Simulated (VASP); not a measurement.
# CuO (C2/c) in VASP: single point with PBE

Aim: the single point of CuO with PBE.

Everything below comes from runs of VASP 6.6.1. Logs are shortened: lines on timing, memory, paths and dates and some standing lists are left out, and cuts for length are marked.

## Step 1: The cell of the first run

Symmetry: C2/c, No. 15, monoclinic system. The conventional cell has a = 4.653 Å, b = 3.410 Å, c = 5.108 Å, α = 90.00°, β = 99.48°, γ = 90.00°. Cu (site symmetry -1) has 4 O at 1.95 Å within 2.6 Å. Within 2.9 Å of O (site symmetry 2) lie 6 Cu at 1.95 to 2.77 Å and 6 O at 2.62 to 2.88 Å.

## Step 2: Single point, PBE

INCAR

```
SYSTEM = CuO
PREC = Accurate
ENCUT = 600
EDIFF = 1E-6
ISMEAR = 0
SIGMA = 0.1
LREAL = .FALSE.
LASPH = .TRUE.
NELM = 120
ALGO = Normal
ISIF = 2
LWAVE = .FALSE.
LCHARG = .FALSE.
GGA = PE
NBANDS = 25
GGA_COMPAT = .FALSE.
```

KPOINTS

```
regular mesh
0
G
  7 7 4
  0 0 0
```

POSCAR

```
CuO
1.0
    2.3265000000     -1.7050000000      0.0000000000
    2.3265000000      1.7050000000      0.0000000000
   -0.8413000000      0.0000000000      5.0382400000
Cu O
2 2
Direct
    0.0000000000      0.5000000000      0.0000000000
    0.5000000000      0.0000000000      0.5000000000
    0.0840000000      0.9160000000      0.7500000000
    0.9160000000      0.0840000000      0.2500000000
```

Potentials or basis: VASP PAW PBE potentials, release 64 (Cu, O).

Launch:

```sh
$ cat potpaw_PBE.64/Cu/POTCAR potpaw_PBE.64/O/POTCAR > POTCAR
$ mpirun -np 1 vasp_std > vasp.out
```

OUTCAR:

```text
SYSTEM = CuO
   PREC = Accurate
   ENCUT = 600
   EDIFF = 1E-6
   ISMEAR = 0
   LREAL = .FALSE.
   LASPH = .TRUE.
   NELM = 120
   ISIF = 2
   GGA = PE

 ion  position               nearest neighbor table
   1  0.000  0.500  0.000-   4 1.95   3 1.95   4 1.95   3 1.95
   2  0.500  0.000  0.500-   3 1.95   4 1.95   4 1.95   3 1.95
   3  0.084  0.916  0.750-   1 1.95   2 1.95   2 1.95   1 1.95
   4  0.916  0.084  0.250-   2 1.95   1 1.95   2 1.95   1 1.95

  LATTYP: Found a base centered monoclinic cell.
 ALAT       =     4.6530000000
 B/A-ratio  =     0.7328605201
 C/A-ratio  =     1.0977860375
 COS(beta)  =    -0.1647024781

  Lattice vectors:

 A1 = (   2.3265000000,  -1.7050000000,   0.0000000000)
 A2 = (   2.3265000000,   1.7050000000,   0.0000000000)
 A3 = (  -0.8413000000,   0.0000000000,   5.0382400000)

Analysis of symmetry for initial positions (statically):
=====================================================================
 Subroutine PRICEL returns:
 Original cell was already a primitive cell.

 Routine SETGRP: Setting up the symmetry group for a
 base centered monoclinic supercell.

 Subroutine GETGRP returns: Found  4 space group operations
 (whereof  2 operations were pure point group operations)
 out of a pool of  4 trial point group operations.

The static configuration has the point symmetry S_2 .
 The point group associated with its full space group is C_2h.

Analysis of symmetry for dynamics (positions and initial velocities):
=====================================================================
 Subroutine PRICEL returns:
 Original cell was already a primitive cell.

 Routine SETGRP: Setting up the symmetry group for a
 base centered monoclinic supercell.

 Subroutine GETGRP returns: Found  4 space group operations
 (whereof  2 operations were pure point group operations)
 out of a pool of  4 trial point group operations.

The dynamic configuration has the point symmetry S_2 .
 The point group associated with its full space group is C_2h.

 Subroutine INISYM returns: Found  4 space group operations
 (whereof  2 operations are pure point group operations),
 and found     1 'primitive' translations

----------------------------------------------------------------------------------------

                                     Primitive cell

  volume of cell :      39.9702

  direct lattice vectors                    reciprocal lattice vectors
     2.326500000 -1.705000000  0.000000000     0.214915109 -0.293255132  0.035887151
     2.326500000  1.705000000  0.000000000     0.214915109  0.293255132  0.035887151
    -0.841300000  0.000000000  5.038240000     0.000000000  0.000000000  0.198482010

  length of vectors
     2.884376406  2.884376406  5.107998433     0.365342256  0.365342256  0.198482010

  position of ions in fractional coordinates (direct lattice)
     0.000000000  0.500000000  0.000000000
     0.500000000  0.000000000  0.500000000
     0.084000000  0.916000000  0.750000000
     0.916000000  0.084000000  0.250000000

  ion indices of the primitive-cell ions
   primitive index   ion index
                 1           1
                 2           2
                 3           3
                 4           4

----------------------------------------------------------------------------------------

 KPOINTS: regular mesh

Automatic generation of k-mesh.
 Grid dimensions read from file:
 generate k-points for:    7    7    4

 Generating k-lattice:

  Cartesian coordinates                     Fractional coordinates (reciprocal lattice)
     0.030702158 -0.041893590  0.005126736     0.142857143  0.000000000  0.000000000
     0.030702158  0.041893590  0.005126736     0.000000000  0.142857143  0.000000000
     0.000000000  0.000000000  0.049620502     0.000000000  0.000000000  0.250000000

  Length of vectors
     0.052191751  0.052191751  0.049620502

  Shift w.r.t. Gamma in fractional coordinates (k-lattice)
     0.000000000  0.000000000  0.000000000

 Subroutine IBZKPT returns following result:
 ===========================================

 Found     60 irreducible k-points:

 Following reciprocal coordinates:
            Coordinates               Weight
  0.000000  0.000000  0.000000      1.000000
  0.142857  0.000000  0.000000      4.000000
  0.285714  0.000000  0.000000      4.000000
  0.428571  0.000000  0.000000      4.000000
  0.142857  0.142857  0.000000      2.000000
  0.285714  0.142857  0.000000      4.000000
[... 16 lines left out ...]
 -0.142857 -0.000000  0.250000      4.000000
  0.142857  0.142857  0.250000      2.000000
 [... further k-points ...]
   k-points           NKPTS =     60   k-points in BZ     NKDIM =     60   number of bands    NBANDS=     25
   number of dos      NEDOS =    301   number of ions     NIONS =      4
   total plane-waves  NPLWV =  24192
   dimension x,y,z NGX =    24 NGY =   24 NGZ =   42
   dimension x,y,z NGXF=    48 NGYF=   48 NGZF=   84
   ions per type =               2   2
   NGX,Y,Z   is equivalent  to a cutoff of  13.83, 13.83, 13.67 a.u.
   NGXF,Y,Z  is equivalent  to a cutoff of  27.67, 27.67, 27.34 a.u.
 SYSTEM =  CuO
   PREC   = accura    normal or accurate (medium, high low for compatibility)
   ISTART =      0    job   : 0-new  1-cont  2-samecut
   ICHARG =      2    charge: 1-file 2-atom 10-const
   ISPIN  =      1    spin polarized calculation?
   LNONCOLLINEAR =      F non collinear calculations
   LSORBIT =      F    spin-orbit coupling
   LASPH  =      T    aspherical Exc in radial PAW
   ENCUT  =  600.0 eV  44.10 Ry    6.64 a.u.   5.76  5.76 10.20*2*pi/ulx,y,z
   NELM   =    120;   NELMIN=  2; NELMDL= -5     # of ELM steps
   EDIFF  = 0.1E-05   stopping-criterion for ELM
   LREAL  =      F    real-space projection
   EDIFFG = 0.1E-04   stopping-criterion for IOM
   NSW    =      0    number of steps for IOM
   IBRION =     -1    ionic relax: 0-MD 1-quasi-New 2-CG
   NFREE  =      0    steps in history (QN), initial steepest desc. (CG)
   ISIF   =      2    stress and relaxation
   ISYM   =      2    0-nonsym 1-usesym 2-fastsym
   POTIM  = 0.5000    time-step for ionic-motion
   TEBEG  =    0.0;   TEEND  =   0.0 temperature during run
   PSTRESS=    0.0 pullay stress
   NELECT =      34.0000    total number of electrons
   NUPDOWN=      -1.0000    fix difference up-down
   EMIN   =  10.00;   EMAX   =-10.00  energy-range for DOS
   EFERMI =   0.00;   METHOD = LEGACY
   ISMEAR =     0;   SIGMA  =   0.10  broadening in eV -4-tet -1-fermi 0-gaus
   EFERMI_NEDOS =   21; number of points for ismear=-14 and -15
   IALGO  =     38    algorithm
   IMIX   =      4    mixing-type and parameters
     AMIX     =   0.40;   BMIX     =  1.00
     AMIX_MAG =   1.60;   BMIX_MAG =  1.00
  volume/ion in A,a.u.               =       9.99        67.43
  Fermi-wavevector in a.u.,A,eV,Ry     =   1.551157  2.931261 32.736808  2.406087
  Thomas-Fermi vector in A             =   2.655717
   LORBIT       =      0    0 simple, 1 ext, 2 COOP (PROOUT), +10 PAW based schemes
   GGA     = PE    functional components
   LHFCALC =     F    Hartree Fock is set to
   AEXX    =    0.0000 exact exchange contribution
   IVDW    =     0    specifies the selected vdW correction
   LEPSILON=     F    determine dielectric tensor
   LRPA    =     F    only Hartree local field effects (RPA)
 non-spin polarized calculation
 Gauss-broadening in eV      SIGMA  =   0.10
  energy-cutoff  :      600.00
  volume of cell :       39.97
 maximum number of plane-waves:      1346
   NGX = 11   NGY = 11   NGZ = 21

 number of electron      33.9999973 magnetization

 Free energy of the ion-electron system (eV)
  ---------------------------------------------------
  ext. energy  EPLUGINS =         0.00000000
  ---------------------------------------------------
  free energy    TOTEN  =       -19.50086685 eV

  energy without entropy =      -19.48867850  energy(sigma->0) =      -19.49477268

 E-fermi :   5.9174     XC(G=0): -11.9969

 val. band max:        5.8990973460   @ k =  -0.4286   0.1429   0.2500
 cond. band min:       5.9252839690   @ k =  -0.1429  -0.0000   0.2500
 fundamental gap:      0.0261866231
 Fermi energy:         5.9174378409

 k-point     1 :       0.0000    0.0000    0.0000
  band No.  band energies     occupation
      1     -14.1489      2.00000
      2     -12.7915      2.00000
      3      -2.3769      2.00000
      4       0.2565      2.00000
      5       0.6485      2.00000
      6       2.5316      2.00000
[... 17 lines left out ...]
     24      22.4129      0.00000
     25      22.7069      0.00000

 k-point     2 :       0.1429    0.0000    0.0000
  band No.  band energies     occupation
      1     -14.0105      2.00000
      2     -12.7477      2.00000
      3      -2.1551      2.00000
      4       0.2179      2.00000
      5       0.5941      2.00000
      6       1.2858      2.00000
[... 17 lines left out ...]
     24      21.5998      0.00000
     25      22.7478      0.00000

 k-point     3 :       0.2857    0.0000    0.0000
  band No.  band energies     occupation
      1     -13.6770      2.00000
      2     -12.6475      2.00000
      3      -1.6396      2.00000
      4      -0.3228      2.00000
      5       0.1035      2.00000
      6       0.6270      2.00000
[... 17 lines left out ...]
     24      20.1049      0.00000
     25      22.1588      0.00000

 k-point     4 :       0.4286    0.0000    0.0000
  band No.  band energies     occupation
      1     -13.3814      2.00000
      2     -12.5667      2.00000
      3      -1.3313      2.00000
      4      -1.2033      2.00000
      5       0.0531      2.00000
      6       0.6565      2.00000
[... 17 lines left out ...]
     24      18.8447      0.00000
     25      21.7055      0.00000

 k-point     5 :       0.1429    0.1429    0.0000
  band No.  band energies     occupation
      1     -13.9275      2.00000
      2     -12.7332      2.00000
      3      -2.0087      2.00000
      4       0.2830      2.00000
      5       0.5867      2.00000
      6       1.4254      2.00000
[... 17 lines left out ...]
     24      21.5445      0.00000
     25      22.3768      0.00000

 k-point     6 :       0.2857    0.1429    0.0000
  band No.  band energies     occupation
      1     -13.6310      2.00000
      2     -12.6515      2.00000
      3      -1.5324      2.00000
      4      -0.1023      2.00000
      5       0.2799      2.00000
      6       0.6291      2.00000
[... 17 lines left out ...]
     24      20.5784      0.00000
     25      22.1638      0.00000
[... 393 lines left out ...]
 k-point    21 :      -0.4286   -0.0000    0.2500
  band No.  band energies     occupation
      1     -13.2912      2.00000
      2     -12.6793      2.00000
      3      -1.3930      2.00000
      4      -0.6588      2.00000
      5      -0.1553      2.00000
      6       0.4839      2.00000
[... 17 lines left out ...]
     24      19.7917      0.00000
     25      21.8651      0.00000

 k-point    22 :      -0.2857   -0.0000    0.2500
  band No.  band energies     occupation
      1     -13.5669      2.00000
      2     -12.7927      2.00000
      3      -1.2696      2.00000
      4      -0.1234      2.00000
      5       0.0786      2.00000
      6       0.5646      2.00000
[... 17 lines left out ...]
     24      20.6389      0.00000
     25      22.6671      0.00000

 k-point    23 :      -0.1429   -0.0000    0.2500
  band No.  band energies     occupation
      1     -13.8695      2.00000
      2     -12.9428      2.00000
      3      -1.6554      2.00000
      4       0.2763      2.00000
      5       0.6022      2.00000
      6       1.3273      2.00000
[... 17 lines left out ...]
     24      20.9840      0.00000
     25      23.1637      0.00000

 k-point    24 :       0.1429    0.1429    0.2500
  band No.  band energies     occupation
      1     -13.7381      2.00000
      2     -12.9818      2.00000
      3      -1.4960      2.00000
      4       0.4166      2.00000
      5       0.4562      2.00000
      6       1.1914      2.00000
[... 17 lines left out ...]
     24      21.2039      0.00000
     25      21.9306      0.00000

 [... further k-points ...]

------------------------ aborting loop because EDIFF is reached ----------------------------------------

  FORCE on cell =-STRESS in cart. coord.  units (eV):
  Direction    XX          YY          ZZ          XY          YZ          ZX
  --------------------------------------------------------------------------------------
  -------------------------------------------------------------------------------------
  Total        2.3280503      2.2603163      2.1152906      0.0000000      0.0000000     -0.4943895
  in kB       93.3182646     90.6031951     84.7899400      0.0000000      0.0000000    -19.8172584
  external PRESSURE =      89.5704666 kB  Pullay stress =       0.0000000 kB

 VOLUME and BASIS-vectors are now :
 -----------------------------------------------------------------------------
  energy-cutoff  :      600.00
  volume of cell :       39.97
      direct lattice vectors                 reciprocal lattice vectors
     2.326500000 -1.705000000  0.000000000     0.214915109 -0.293255132  0.035887151
     2.326500000  1.705000000  0.000000000     0.214915109  0.293255132  0.035887151
    -0.841300000  0.000000000  5.038240000     0.000000000  0.000000000  0.198482010

 POSITION                                       TOTAL-FORCE (eV/Angst)
 -----------------------------------------------------------------------------------
      1.16325      0.85250      0.00000        -0.000000      0.000000     -0.000000
      0.74260     -0.85250      2.51912        -0.000000      0.000000     -0.000000
      1.69552      1.41856      3.77868        -0.000000      0.249199     -0.000000
      2.11617     -1.41856      1.25956         0.000000     -0.249199      0.000000
 -----------------------------------------------------------------------------------
    total drift:                               -0.000000     -0.000000     -0.000000

  FREE ENERGIE OF THE ION-ELECTRON SYSTEM (eV)
  ---------------------------------------------------
  free  energy   TOTEN  =       -19.5008668517 eV

  energy  without entropy=      -19.4886785041  energy(sigma->0) =      -19.49477268
```

Run time: 48 s. Hardware: 1 thread of Intel Xeon (Emerald Rapids), shared host; peak memory 0.2 GiB.

Results:

| Item | Value |
| --- | --- |
| Free energy | -19.5009 eV |
| Pressure | 9.0 GPa |
| Largest force | 0.249 eV/Å |
| Band gap on the k mesh | zero (bands 17 and 18 overlap by 0.64 eV) |

Forces in eV/Å, atoms in the order of the input:
```
Cu   0.000  0.000  0.000
Cu   0.000  0.000  0.000
O    0.000  0.249  0.000
O    0.000 -0.249  0.000
```

Caveat: the cell stands under pressure; semilocal functionals often make such compounds metallic where correlation or magnetic order opens a gap, which also shifts bond lengths. With open d or f shells a metallic result of PBE can be an artefact of self-interaction; +U or a hybrid may open a gap.

The gap in the log of VASP goes by the Fermi energy; the results here count the filled bands.